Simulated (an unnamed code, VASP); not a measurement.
# One calculation of Rh, two programs

```xyz
1
Lattice="0.0000 1.8900 1.8900 1.8900 0.0000 1.8900 1.8900 1.8900 0.0000" Properties=species:S:1:pos:R:3 pbc="T T T"
Rh    0.0000    0.0000    0.0000
```

Alike in both runs: task single point; functional LDA; k mesh 8 × 8 × 8; occupations gaussian, width 0.1 eV; no spin polarisation.

|  | VASP | unnamed code |
| --- | --- | --- |
| version | VASP 6.6.1 | unnamed code |
| potentials or method | VASP PAW LDA potentials, release 64 (Rh_pv), cutoff 500 eV | scalar-relativistic, plane waves, PAW |
| valence electrons in the cell | 15 | 17 |

```tsv
	VASP	unnamed code	unnamed code less VASP
gap on the k mesh at the Fermi level (eV)	none	none	-
pressure (GPa)	-4.5	-5.3	-0.82
```

LDA's correlation is that of Perdew and Zunger in VASP and of Perdew and Wang (1992) in the unnamed code. A gap of «none» marks a metal or a gap that the smearing closes. VASP's potentials hold 15 valence electrons a cell and the unnamed code's 17, so a difference there can come from the potentials and not from the codes.

Time and hardware:

- unnamed code: 0.31 s of wall time on 2 threads of an AMD EPYC 7R13 (Zen 3), started by `dft run input.yaml --threads 2 --pin off --max-ram 22528MiB --backend cpu --events-out ev --progress --plain --runs-dir out`.

Each run was timed once on a shared host, so it is rough. A time includes anything else that the run computed. The unnamed code was a development build. These times show the scale of the cost.
